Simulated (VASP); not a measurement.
Write the native input for VASP 6.6.1 that does the following.

* Task: single point
* Functional: PBE
* Potentials or basis: VASP PAW PBE potentials, release 64 (Ga_d, Bi_d, P)
* Cutoff: 520 eV
* k mesh: 8 × 8 × 8
* Occupations: gaussian, width 0.1 eV
* Spin: no spin polarisation
* Dipole correction: no
* Further INCAR settings: ALGO = Normal; EDIFF = 1e-06; NBANDS = 33

The structure of GaBiP4 lies in POSCAR:

```
GaBiP4
1.0
    0.0000000000      4.0205858803      4.0205858803
    4.0205858803      0.0000000000      4.0205858803
    4.0205858803      4.0205858803      0.0000000000
Ga Bi P
1 1 4
Direct
    0.2500000000      0.2500000000      0.2500000000
    0.0000000000      0.0000000000      0.0000000000
    0.6008216318      0.1975351045      0.6008216318
    0.6008216318      0.6008216318      0.1975351045
    0.6008216318      0.6008216318      0.6008216318
    0.1975351045      0.6008216318      0.6008216318
```

The input as run:

INCAR

```
PREC = Accurate ; ENCUT = 520
EDIFF = 1E-6 ; ISMEAR = 0
SIGMA = 0.1 ; LREAL = F
LASPH = T ; NELM = 80
ALGO = Normal ; ISIF = 2
LWAVE = F ; LCHARG = T
GGA = PE ; LELF = T
LVHAR = T ; NBANDS = 33
```

KPOINTS

```
regular mesh
0
Gamma
  8 8 8
```

Potentials or basis: VASP PAW PBE potentials, release 64 (Ga_d, Bi_d, P).

Launch:

```sh
$ cat potpaw_PBE.64/Ga_d/POTCAR potpaw_PBE.64/Bi_d/POTCAR potpaw_PBE.64/P/POTCAR > POTCAR
$ mpirun -np 1 vasp_std > vasp.out
```

It gave:

```json
{
 "Pressure": "-0.2 GPa",
 "Largest force": "0.089 eV/Å",
 "Band gap on the k mesh": "zero (bands 24 and 25 overlap by 1.64 eV)"
}
```

Caveat: spin-orbit coupling is left out, which moves the levels of the heavy elements.

It took 2.1 min on 1 thread of Intel Xeon 8259CL, with other jobs on the host, peak memory 0.32 GiB.
